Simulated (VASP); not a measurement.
Be3CdSe4, 8 atoms in the cell. It takes space group P-4m2 (No. 115, tetragonal). Conventional cell: a = 3.785 Å, b = 3.785 Å, c = 11.166 Å, α = 90.00°, β = 90.00°, γ = 90.00°. Be (site symmetry 2mm) has 4 Se at 2.26 to 2.28 Å within 3.0 Å. Within 3.0 Å of Be (site symmetry -4m2) lie 4 Se at 2.27 Å. Cd (site symmetry -4m2) has 4 Se at 2.63 Å within 3.5 Å. Within 3.0 Å of Se (site symmetry 2mm) lie 4 Be at 2.27 to 2.28 Å. Within 3.0 Å of Se (site symmetry 2mm) lie 2 Be at 2.26 Å and 2 Cd at 2.63 Å. 

```yaml
Program: VASP 6.6.1
Task: single point
Functional: PBE
Potentials_or_basis: VASP PAW PBE potentials, release 64 (Be, Cd, Se)
Cutoff: 520 eV
k_mesh: 4 × 4 × 2
Occupations: gaussian, width 0.1 eV
Spin: no spin polarisation
Dipole_correction: no
Further_INCAR_settings: ALGO = Normal; EDIFF = 1e-06; NBANDS = 31
```

Potentials or basis: VASP PAW PBE potentials, release 64 (Be, Cd, Se).

Launch:

```bash
$ cat potpaw_PBE.64/Be/POTCAR potpaw_PBE.64/Cd/POTCAR potpaw_PBE.64/Se/POTCAR > POTCAR
$ mpirun -np 1 vasp_std > vasp.out
```

Hardware: 1 thread of Intel(R) Xeon(R) Platinum 8259CL CPU @ 2.50GHz (Skylake/Cascade Lake), with other jobs on the host.

Task: How long does it take, and how much memory?

Result: Wall time 59 s on 1 thread of Intel(R) Xeon(R) Platinum 8259CL CPU @ 2.50GHz (Skylake/Cascade Lake), on a shared host, peak memory 0.26 GiB. Counts: scf iterations 15, k points 12.
